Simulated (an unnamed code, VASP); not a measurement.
**One calculation of W, two programs**

```
W
1.0
    -0.14899    1.98648    2.13546
     1.83749    0.00000    1.98648
     1.98648    1.98648   -0.14899
W
1
Direct
  0.00000 0.00000 0.00000
```

Change from the starting cell: engineering shear strain xz -0.1500, normal strain along z +0.0750.

Alike in both runs: task single point; functional LDA; k mesh 20 × 20 × 20; occupations gaussian, width 0.15 eV; no spin polarisation.

|  | VASP | unnamed code |
| --- | --- | --- |
| version | VASP 6.6.1 | unnamed code |
| potentials or method | VASP PAW LDA potentials, release 64 (W_sv) | scalar-relativistic, plane waves, PAW |
| plane-wave cutoff (eV) | 520 | 420 |
| valence electrons in the cell | 14 | 14 |

```csv
,VASP,unnamed code,unnamed code less VASP
gap on the k mesh at the Fermi level (eV),none,none,-
pressure (GPa),-14.4,-15.8,-1.43
"traceless stress, the component that is largest in VASP (GPa)",-4.14,-4.16,-0.021
```

The unnamed code warns that its potentials were made for another functional, while VASP's fit it. LDA's correlation is that of Perdew and Zunger in VASP and of Perdew and Wang (1992) in the unnamed code. A gap of «none» marks a metal or a gap that the smearing closes.

Neither program's run includes spin-orbit coupling.

How long it took:

|  | VASP | unnamed code |
| --- | --- | --- |
| wall time | not given | 7.2 s |
| run on | 1 core | 1 thread |
| processor | AMD EPYC 7R43 (Zen 3) | AMD EPYC 9R45 (Zen 5) |
| launch command | `mpirun -np 1 vasp_std > vasp.out` | `dft run input.yaml --threads 1 --pin off --max-ram 2048MiB --backend cpu --events-out ev --progress --plain --runs-dir out` |

Each run was timed once on a shared host, so it is rough. A time includes anything else that the run computed. The unnamed code was a development build.
